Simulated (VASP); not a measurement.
CuO, 4 atoms in the cell. The typed cell holds 4 atoms: a = 2.946 Å, b = 2.946 Å, c = 5.160 Å, α = 90.00°, β = 90.00°, γ = 89.99°. 

| Item | Value |
| --- | --- |
| Program | VASP 6.6.1 |
| Task | single point |
| Functional | PBE |
| Potentials or basis | VASP PAW PBE potentials, release 64 (Cu, O) |
| Cutoff | 600 eV |
| k mesh | 14 × 14 × 8 |
| Occupations | fermi-dirac, width 0.15 eV |
| Spin | no spin polarisation |
| Dipole correction | no |
| Further INCAR settings | ALGO = Normal; EDIFF = 1e-06; NBANDS = 25 |

Potentials or basis: VASP PAW PBE potentials, release 64 (Cu, O).

Launch:

```bash
$ cat potpaw_PBE.64/Cu/POTCAR potpaw_PBE.64/O/POTCAR > POTCAR
$ mpirun -np 1 vasp_std > vasp.out
```

Hardware: 1 thread of Oxide Virtual Turin-like Processor, on a shared host.

Estimate the wall time of this run.

Run time: 15 min on 1 thread of Oxide Virtual Turin-like Processor (shared host), peak memory 0.53 GiB. Counts: scf iterations 15, k points 429.
